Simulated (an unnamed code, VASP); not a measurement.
# InGe3O3 in VASP and in the unnamed code

```
In Ge O
1.0
     2.93464   -4.01073    0.13763
     2.93464    4.01073    0.13763
    -2.66590    0.00000    5.45056
In Ge O
1 3 3
Direct
  0.97962 0.97962 0.07002
  0.50454 0.50454 0.12961
  0.77412 0.18557 0.58184
  0.18557 0.77412 0.58184
  0.80578 0.43028 0.36031
  0.43028 0.80578 0.36031
  0.06634 0.06634 0.48818
```

Alike in both runs: functional PBE; k mesh 8 × 8 × 6; occupations gaussian, width 0.1 eV; no spin polarisation.

The unnamed code relaxed the structure, and its values are those at the end. VASP's run is a single point on that final structure, the one shown.

|  | VASP | unnamed code |
| --- | --- | --- |
| version | VASP 6.6.1 | unnamed code |
| potentials or method | VASP PAW PBE potentials, release 64 (In_d, Ge_d, O) | scalar-relativistic, plane waves, PAW |
| plane-wave cutoff (eV) | 520 | 420 |
| valence electrons in the cell | 73 | 73 |

```tsv
	VASP	unnamed code	unnamed code less VASP
gap on the k mesh at the Fermi level (eV)	none	none	-
pressure (GPa)	0.1	0.0	-0.09
rms of the force components (eV/Å)	0.022	0.000	-0.0215
```

A gap of «none» marks a metal or a gap that the smearing closes.

Time and hardware:

- unnamed code: 76 s of wall time on 3 threads of an Intel Xeon 6975P-C (Granite Rapids), started by `dft run input.yaml --threads 3 --pin off --max-ram 7680MiB --backend cpu --events-out ev --progress --plain --runs-dir out`.

Each time is that of a single run on a host shared with other jobs, which can slow it. The unnamed code's time covers its whole relaxation, of 7 steps. The unnamed code was a development build.
